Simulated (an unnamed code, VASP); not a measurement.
**Gd3O5: VASP beside the unnamed code**

```
CELL_PARAMETERS angstrom
3.80336 0.00000 0.00000
0.00000 3.80336 0.00000
0.00000 0.00000 8.52167
ATOMIC_POSITIONS crystal
Gd 0.00000 0.00000 0.00000
Gd 0.50000 0.50000 0.29644
Gd 0.50000 0.50000 0.70356
O 0.00000 0.50000 0.83313
O 0.50000 0.00000 0.83313
O 0.00000 0.50000 0.16687
O 0.50000 0.00000 0.16687
O 0.00000 0.00000 0.50000
```

Alike in both runs: functional PBE; k mesh 4 × 4 × 2; occupations gaussian, width 0.2 eV; collinear spin.

The unnamed code relaxed the structure, and its values are those at the end. VASP's run is a single point on that final structure, the one shown.

```csv
,VASP,unnamed code
version,VASP 6.6.1,unnamed code
potentials or method,"VASP PAW PBE potentials, release 64 (Gd, O)","scalar-relativistic, plane waves, PAW"
plane-wave cutoff (eV),800,420
valence electrons in the cell,84,84
```

VASP gave:

| Quantity | Value |
| --- | --- |
| gap on the k mesh at the Fermi level (eV) | none |
| pressure (GPa) | 1.0 |
| rms of the force components (eV/Å) | 0.024 |
| net moment per atom (μB) | 2.50 |
| size of the moment on the site where the two differ most (μB) | 0.42 |

Task: What did the unnamed code give for the same quantities?

Result: gap on the k mesh at the Fermi level (eV): none; pressure (GPa): 0.6; rms of the force components (eV/Å): 0.007; net moment per atom (μB): 2.50; size of the moment on the site where the two differ most (μB): 0.52.

Site moments also hang on the region over which each program counts them. A gap of «none» marks a metal or a gap that the smearing closes.

The k mesh is coarse, so the values compare programs but aren't converged. Spin-orbit coupling is off throughout.

Cost of the runs:

- unnamed code: 126 s of wall time on 1 thread of an Intel Xeon Platinum 8259CL (Skylake/Cascade Lake), started by `dft run input.yaml --threads 1 --pin off --max-ram 2560MiB --backend cpu --events-out ev --progress --plain --runs-dir out`.

Each time is that of a single run on a shared host, so it is rough. The unnamed code's time covers its whole relaxation, of 6 steps. The unnamed code was a development build. These times show the scale of the cost.
